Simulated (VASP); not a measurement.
# Y (P6_3/mmc) in VASP: notebook

Runs on Y. Level: PBE. Tasks: single point, relaxation of cell and atoms.

All numbers are computed with VASP 6.6.1; they aren't measurements. Logs are shortened: lines on timing, memory, paths and dates and some standing lists are left out, and cuts for length are marked.

**1. The cell of the first run**

It takes space group P6_3/mmc (No. 194, hexagonal). The conventional cell has a = 3.656 Å, b = 3.656 Å, c = 5.674 Å, α = 90.00°, β = 90.00°, γ = 120.00°. Y (site symmetry -6m2) has 12 Y at 3.54 to 3.66 Å within 4.6 Å.

**2. Single point, PBE**

The input, INCAR:

```
SYSTEM = Y
ALGO     = Fast           ! electronic algorithm
EDIFF    = 1E-6           ! SCF threshold, eV
ENCUT    = 520            ! plane-wave cutoff, eV
GGA      = PE             ! functional
ISIF     = 2              ! what is computed and relaxed
ISMEAR   = 0              ! smearing method
LASPH    = .TRUE.         ! aspherical terms in the spheres
LCHARG   = .TRUE.         ! write CHGCAR
LELF     = .TRUE.         ! ELF
LREAL    = .FALSE.        ! projectors in reciprocal space
LVHAR    = .TRUE.       
LWAVE    = .FALSE.        ! write WAVECAR
NBANDS   = 18             ! bands
NELM     = 80             ! most SCF steps
PREC     = Accurate       ! precision mode
SIGMA    = 0.1            ! smearing width, eV
```

The input, KPOINTS:

```
k-points
0
G
  15 15 8
  0 0 0
```

The input, POSCAR:

```
Y
1.0
    3.6564804146      0.0000000000      0.0000000000
   -1.8282402073      3.1666049275      0.0000000000
    0.0000000000      0.0000000000      5.6740148963
Y
2
Direct
    0.3333333333      0.6666666667      0.2500000000
    0.6666666667      0.3333333333      0.7500000000
```

Potentials or basis: VASP PAW PBE potentials, release 64 (Y_sv).

Command:

```bash
$ cat potpaw_PBE.64/Y_sv/POTCAR > POTCAR
$ mpirun -np 1 vasp_std > vasp.out
```

OUTCAR:

```text
SYSTEM = Y
   EDIFF = 1E-6
   ENCUT = 520
   GGA = PE
   ISIF = 2
   ISMEAR = 0
   LASPH = .TRUE.
   LREAL = .FALSE.
   NELM = 80
   PREC = Accurate

 ion  position               nearest neighbor table
   1  0.333  0.667  0.250-   2 3.54   2 3.54   2 3.54   2 3.54   2 3.54   2 3.54
   2  0.667  0.333  0.750-   1 3.54   1 3.54   1 3.54   1 3.54   1 3.54   1 3.54

  LATTYP: Found a hexagonal cell.
 ALAT       =     3.6564804146
 C/A-ratio  =     1.5517695305

  Lattice vectors:

 A1 = (   3.6564804146,   0.0000000000,   0.0000000000)
 A2 = (  -1.8282402073,   3.1666049275,   0.0000000000)
 A3 = (   0.0000000000,   0.0000000000,   5.6740148963)

Analysis of symmetry for initial positions (statically):
=====================================================================
 Subroutine PRICEL returns:
 Original cell was already a primitive cell.

 Routine SETGRP: Setting up the symmetry group for a
 hexagonal supercell.

 Subroutine GETGRP returns: Found 24 space group operations
 (whereof 12 operations were pure point group operations)
 out of a pool of 24 trial point group operations.

The static configuration has the point symmetry D_3d.
 The point group associated with its full space group is D_6h.

Analysis of symmetry for dynamics (positions and initial velocities):
=====================================================================
 Subroutine PRICEL returns:
 Original cell was already a primitive cell.

 Routine SETGRP: Setting up the symmetry group for a
 hexagonal supercell.

 Subroutine GETGRP returns: Found 24 space group operations
 (whereof 12 operations were pure point group operations)
 out of a pool of 24 trial point group operations.

The dynamic configuration has the point symmetry D_3d.
 The point group associated with its full space group is D_6h.

 Subroutine INISYM returns: Found 24 space group operations
 (whereof 12 operations are pure point group operations),
 and found     1 'primitive' translations

----------------------------------------------------------------------------------------

                                     Primitive cell

  volume of cell :      65.6973

  direct lattice vectors                    reciprocal lattice vectors
     3.656480415  0.000000000  0.000000000     0.273487039  0.157897815  0.000000000
    -1.828240207  3.166604927  0.000000000     0.000000000  0.315795631  0.000000000
     0.000000000  0.000000000  5.674014896     0.000000000  0.000000000  0.176242047

  length of vectors
     3.656480415  3.656480415  5.674014896     0.315795631  0.315795631  0.176242047

  position of ions in fractional coordinates (direct lattice)
     0.333333333  0.666666667  0.250000000
     0.666666667  0.333333333  0.750000000

  ion indices of the primitive-cell ions
   primitive index   ion index
                 1           1
                 2           2

----------------------------------------------------------------------------------------

 KPOINTS: k-points

Automatic generation of k-mesh.
 Grid dimensions read from file:
 generate k-points for:   15   15    8

 Generating k-lattice:

  Cartesian coordinates                     Fractional coordinates (reciprocal lattice)
     0.018232469  0.010526521  0.000000000     0.066666667  0.000000000  0.000000000
     0.000000000  0.021053042  0.000000000     0.000000000  0.066666667  0.000000000
     0.000000000  0.000000000  0.022030256     0.000000000  0.000000000  0.125000000

  Length of vectors
     0.021053042  0.021053042  0.022030256

  Shift w.r.t. Gamma in fractional coordinates (k-lattice)
     0.000000000  0.000000000  0.000000000

 Subroutine IBZKPT returns following result:
 ===========================================

 Found    135 irreducible k-points:

 Following reciprocal coordinates:
            Coordinates               Weight
  0.000000  0.000000  0.000000      1.000000
  0.066667 -0.000000  0.000000      6.000000
  0.133333 -0.000000  0.000000      6.000000
  0.200000 -0.000000  0.000000      6.000000
  0.266667 -0.000000  0.000000      6.000000
  0.333333 -0.000000  0.000000      6.000000
[... 16 lines left out ...]
  0.333333  0.200000  0.000000     12.000000
  0.400000  0.200000  0.000000      6.000000
 [... further k-points ...]
   k-points           NKPTS =    135   k-points in BZ     NKDIM =    135   number of bands    NBANDS=     18
   number of dos      NEDOS =    301   number of ions     NIONS =      2
   total plane-waves  NPLWV =  32928
   dimension x,y,z NGX =    28 NGY =   28 NGZ =   42
   dimension x,y,z NGXF=    56 NGYF=   56 NGZF=   84
   ions per type =               2
   NGX,Y,Z   is equivalent  to a cutoff of  12.73, 12.73, 12.31 a.u.
   NGXF,Y,Z  is equivalent  to a cutoff of  25.46, 25.46, 24.61 a.u.
 SYSTEM =  Y
   PREC   = accura    normal or accurate (medium, high low for compatibility)
   ISTART =      0    job   : 0-new  1-cont  2-samecut
   ICHARG =      2    charge: 1-file 2-atom 10-const
   ISPIN  =      1    spin polarized calculation?
   LNONCOLLINEAR =      F non collinear calculations
   LSORBIT =      F    spin-orbit coupling
   LASPH  =      T    aspherical Exc in radial PAW
   ENCUT  =  520.0 eV  38.22 Ry    6.18 a.u.   6.80  6.80 10.55*2*pi/ulx,y,z
   NELM   =     80;   NELMIN=  2; NELMDL= -5     # of ELM steps
   EDIFF  = 0.1E-05   stopping-criterion for ELM
   LREAL  =      F    real-space projection
[... 7 lines left out ...]
   TEBEG  =    0.0;   TEEND  =   0.0 temperature during run
   PSTRESS=    0.0 pullay stress
   NELECT =      22.0000    total number of electrons
   NUPDOWN=      -1.0000    fix difference up-down
   EMIN   =  10.00;   EMAX   =-10.00  energy-range for DOS
   EFERMI =   0.00;   METHOD = LEGACY
   ISMEAR =     0;   SIGMA  =   0.10  broadening in eV -4-tet -1-fermi 0-gaus
   EFERMI_NEDOS =   21; number of points for ismear=-14 and -15
   IALGO  =     68    algorithm
   IMIX   =      4    mixing-type and parameters
     AMIX     =   0.40;   BMIX     =  1.00
     AMIX_MAG =   1.60;   BMIX_MAG =  1.00
  volume/ion in A,a.u.               =      32.85       221.67
  Fermi-wavevector in a.u.,A,eV,Ry     =   1.136841  2.148319 17.584281  1.292408
  Thomas-Fermi vector in A             =   2.273546
   LORBIT       =      0    0 simple, 1 ext, 2 COOP (PROOUT), +10 PAW based schemes
   GGA     = PE    functional components
   LHFCALC =     F    Hartree Fock is set to
   AEXX    =    0.0000 exact exchange contribution
   IVDW    =     0    specifies the selected vdW correction
   LEPSILON=     F    determine dielectric tensor
   LRPA    =     F    only Hartree local field effects (RPA)
 non-spin polarized calculation
 RMM-DIIS sequential band-by-band and
 Gauss-broadening in eV      SIGMA  =   0.10
  energy-cutoff  :      520.00
  volume of cell :       65.70
 maximum number of plane-waves:      1788
 NGX is ok and might be reduce to    28

 number of electron      22.0000000 magnetization

 Free energy of the ion-electron system (eV)
  ---------------------------------------------------
  ext. energy  EPLUGINS =         0.00000000
  ---------------------------------------------------
  free energy    TOTEN  =       -12.87638346 eV

  energy without entropy =      -12.85815748  energy(sigma->0) =      -12.86727047

 E-fermi :   2.9930     XC(G=0):  -9.4262

 val. band max:        2.9905086571   @ k =   0.3333   0.2667   0.3750
 cond. band min:       3.0158306146   @ k =   0.2000   0.0667   0.0000
 fundamental gap:      0.0253219575
 Fermi energy:         2.9930207516

 k-point     1 :       0.0000    0.0000    0.0000
  band No.  band energies     occupation
      1     -39.6921      2.00000
      2     -39.6158      2.00000
      3     -19.9727      2.00000
      4     -19.4992      2.00000
      5     -19.4992      2.00000
      6     -19.4050      2.00000
[... 10 lines left out ...]
     17       5.7264      0.00000
     18       5.7264      0.00000

 k-point     2 :       0.0667   -0.0000    0.0000
  band No.  band energies     occupation
      1     -39.6899      2.00000
      2     -39.6151      2.00000
      3     -19.9648      2.00000
      4     -19.5146      2.00000
      5     -19.5046      2.00000
      6     -19.4214      2.00000
[... 10 lines left out ...]
     17       5.5998      0.00000
     18       5.6350      0.00000

 k-point     3 :       0.1333   -0.0000    0.0000
  band No.  band energies     occupation
      1     -39.6837      2.00000
      2     -39.6132      2.00000
      3     -19.9416      2.00000
      4     -19.5584      2.00000
      5     -19.5197      2.00000
      6     -19.4670      2.00000
[... 10 lines left out ...]
     17       5.6046      0.00000
     18       5.6782      0.00000

 k-point     4 :       0.2000   -0.0000    0.0000
  band No.  band energies     occupation
      1     -39.6743      2.00000
      2     -39.6108      2.00000
      3     -19.9054      2.00000
      4     -19.6233      2.00000
      5     -19.5410      2.00000
      6     -19.5325      2.00000
[... 375 lines left out ...]
      4     -19.7457      2.00000
      5     -19.7307      2.00000
      6     -19.6164      2.00000
[... 10 lines left out ...]
     17       7.4586      0.00000
     18       8.2341      0.00000

 k-point    23 :       0.3333    0.2000    0.0000
  band No.  band energies     occupation
      1     -39.6296      2.00000
      2     -39.6090      2.00000
      3     -19.8130      2.00000
      4     -19.7282      2.00000
      5     -19.7010      2.00000
      6     -19.6542      2.00000
[... 10 lines left out ...]
     17       7.7776      0.00000
     18       8.2950      0.00000

 k-point    24 :       0.4000    0.2000    0.0000
  band No.  band energies     occupation
      1     -39.6259      2.00000
      2     -39.6104      2.00000
      3     -19.8249      2.00000
      4     -19.7211      2.00000
      5     -19.6792      2.00000
      6     -19.6741      2.00000
[... 10 lines left out ...]
     17       7.9331      0.00000
     18       8.2664      0.00000

 [... further k-points ...]

------------------------ aborting loop because EDIFF is reached ----------------------------------------

  FORCE on cell =-STRESS in cart. coord.  units (eV):
  Direction    XX          YY          ZZ          XY          YZ          ZX
  --------------------------------------------------------------------------------------
  -------------------------------------------------------------------------------------
  Total       -0.0434525     -0.0434525     -0.0388698      0.0000000      0.0000000      0.0000000
  in kB       -1.0596879     -1.0596879     -0.9479290      0.0000000      0.0000000      0.0000000
  external PRESSURE =      -1.0224349 kB  Pullay stress =       0.0000000 kB

 VOLUME and BASIS-vectors are now :
 -----------------------------------------------------------------------------
  energy-cutoff  :      520.00
  volume of cell :       65.70
      direct lattice vectors                 reciprocal lattice vectors
     3.656480415  0.000000000  0.000000000     0.273487039  0.157897815  0.000000000
    -1.828240207  3.166604927  0.000000000     0.000000000  0.315795631  0.000000000
     0.000000000  0.000000000  5.674014896     0.000000000  0.000000000  0.176242047

 POSITION                                       TOTAL-FORCE (eV/Angst)
 -----------------------------------------------------------------------------------
     -0.00000      2.11107      1.41850         0.000000     -0.000000      0.000000
      1.82824      1.05553      4.25551        -0.000000      0.000000      0.000000
 -----------------------------------------------------------------------------------
    total drift:                               -0.000000      0.000000     -0.000000

  FREE ENERGIE OF THE ION-ELECTRON SYSTEM (eV)
  ---------------------------------------------------
  free  energy   TOTEN  =       -12.8763834550 eV

  energy  without entropy=      -12.8581574759  energy(sigma->0) =      -12.86727047
```

Run time: 3.3 min. Hardware: 1 thread of AMD EPYC 7R43 (Zen 3), shared host; peak memory 0.26 GiB.

Results:

| Property | Result |
| --- | --- |
| Free energy | -12.8764 eV |
| Pressure | -0.1 GPa |
| Band gap on the k mesh | zero (bands 11 and 12 overlap by 1.47 eV) |

[end of part 1 of 2]

The gap in the log of VASP goes by the Fermi energy; the results here count the filled bands.